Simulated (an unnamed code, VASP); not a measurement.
## Co in VASP and in the unnamed code

```
Co
1.0
    -1.40475    1.40475    1.40475
     1.40475   -1.40475    1.40475
     1.40475    1.40475   -1.40475
Co
1
Direct
  0.00000 0.00000 0.00000
```

Alike in both runs: task single point; functional PBE; k mesh 20 × 20 × 20; occupations gaussian, width 0.05 eV; collinear spin.

```csv
,VASP,unnamed code
version,VASP 6.6.1,unnamed code
potentials or method,"VASP PAW PBE potentials, release 64 (Co_sv)","scalar-relativistic, plane waves, PAW"
plane-wave cutoff (eV),690,420
valence electrons in the cell,17,17
```

The unnamed code gave:

```
gap on the k mesh at the Fermi level (eV)                     : none
pressure (GPa)                                                : 0.0
net moment per atom (μB)                                      : 1.74
size of the moment on the site where the two differ most (μB) : 1.81
```

Task: Which values does VASP return?

Result: gap on the k mesh at the Fermi level (eV): none; pressure (GPa): -1.2; net moment per atom (μB): 1.74; size of the moment on the site where the two differ most (μB): 1.79.

Site moments also hang on the region over which each program counts them. A gap of «none» marks a metal or a gap that the smearing closes. The functional is the same, so the differences come from potentials, cutoffs and numerics.
